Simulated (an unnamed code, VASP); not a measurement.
**AlP in VASP and in the unnamed code**

File INCAR:

```
SYSTEM = AlP
ALGO = Normal ; DIPOL = 0.5 0.5 0.500
EDIFF = 1E-6 ; ENCUT = 400
GGA_COMPAT = .FALSE. ; IDIPOL = 3
ISIF = 2 ; ISMEAR = 0
LASPH = .TRUE. ; LCHARG = .FALSE.
LDIPOL = .TRUE. ; LREAL = .FALSE.
LWAVE = .FALSE. ; NBANDS = 11
NELM = 120 ; NELMDL = -8
PREC = Accurate ; SIGMA = 0.02
```

Contents of KPOINTS:

```
k-points
0
G
  9 9 1
  0 0 0
```

POSCAR

```
AlP
1.0
    3.9640000000      0.0000000000      0.0000000000
   -1.9820000000      3.4329247006      0.0000000000
    0.0000000000      0.0000000000     28.0000000000
Al P
1 1
Direct
    0.3333333333      0.6666666667      0.5000000000
    0.6666666667      0.3333333333      0.5000000000
```

Input for the unnamed code:

```yaml
crystal:
  lattice:
    - [3.964, 0.0, 0.0]
    - [-1.982, 3.4329247006, 0.0]
    - [0.0, 0.0, 28.0]
  atoms:
    - { symbol: Al, position: [0.3333333333, 0.6666666667, 0.5] }
    - { symbol: P, position: [0.6666666667, 0.3333333333, 0.5] }
  periodic: [true, true, false]
basis:
  ecutwfc: 420
kpoints:
  mp_grid: { grid: [9, 9, 1] }
hamiltonian:
  xc: lda
  pseudopotentials: { kind: paw, paw: { folder: soft_1 } }
scf:
  occupations: { method: gaussian, width: 0.02 }
output:
  forces: true
  stress: true
  eigenvalues: true
```

Alike in both runs: task single point; functional LDA; k mesh 9 × 9 × 1; occupations gaussian, width 0.02 eV; no spin polarisation.

```csv
,VASP,unnamed code
version,VASP 6.6.1,unnamed code
potentials or method,"VASP PAW LDA potentials, release 64 (Al, P), cutoff 400 eV","scalar-relativistic, plane waves, PAW"
valence electrons in the cell,8,8
```

The unnamed code gave:

* gap on the k mesh at the Fermi level (eV): 2.01
* least direct gap on the mesh (eV): 2.54

Q: What did VASP give for the same quantities?

A: gap on the k mesh at the Fermi level (eV): 2.03; least direct gap on the mesh (eV): 2.53.

The unnamed code warns that its potentials were made for another functional, while VASP's fit it. LDA's correlation is that of Perdew and Zunger in VASP and of Perdew and Wang (1992) in the unnamed code.

Cost of the runs:

|  | VASP | unnamed code |
| --- | --- | --- |
| wall time | not given | 1.6 s |
| run on | 1 core | 1 thread |
| processor | Intel Xeon Platinum 8375C (Ice Lake) | AMD EPYC 9R45 (Zen 5) |
| launch command | `mpirun -np 1 vasp_std > vasp.out` | `dft run input.yaml --threads 1 --pin off --max-ram 3072MiB --backend cpu --events-out ev --progress --plain --runs-dir out` |

Each time is that of a single run on a host shared with other jobs, which can slow it. A time includes anything else that the run computed. The unnamed code was a development build. These times show the scale of the cost.
